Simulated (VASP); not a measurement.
Runs of VASP 6.6.1 on CaSe. The structure is that of space group F-43m (No. 216), or close to it. The cells are those of the table. 

```tsv
cell	gap on the mesh (eV)	pressure (GPa)
a = 4.667 Å, angles 60.0°, 2 atoms	2.90	-2.6
a = 4.572 Å, angles 60.0°, 2 atoms	3.09	-0.6
a = 4.636 Å, angles 60.0°, 2 atoms	2.96	-2.0
a = 4.728 Å, angles 60.0°, 2 atoms	(a)	(b)
a = 4.758 Å, angles 60.0°, 2 atoms	2.72	-4.0
a = 4.604 Å, angles 60.0°, 2 atoms	3.02	-1.4
a = 4.698 Å, angles 60.0°, 2 atoms	(c)	-3.1
```

Alike in all rows: task single point; level LDA; potentials or basis VASP PAW LDA potentials, release 64 (Ca_sv, Se); no spin polarisation; k mesh 5 × 5 × 5; cutoff (eV) 500; smearing gaussian 0.01 eV.

Q: Estimate the missing entries.

A: (a) 2.78; (b) -3.5; (c) 2.84.

Caveats: an odd mesh through Γ misses points on the zone boundary, where band edges can lie; the cell stands under tension (at least some runs).

A k mesh can miss the band edges, and the runs leave out spin-orbit coupling on Se.

Time and hardware: 6 timed runs behind this (LDA single point; inputs of 2 atoms) needed 8.5 to 9.9 s of wall time each (median 9.4 s), on one MPI rank of Intel Xeon Platinum 8259CL (Skylake/Cascade Lake). Launch command: `mpirun -np 1 vasp_std > vasp.out`. The hosts were shared with other jobs.
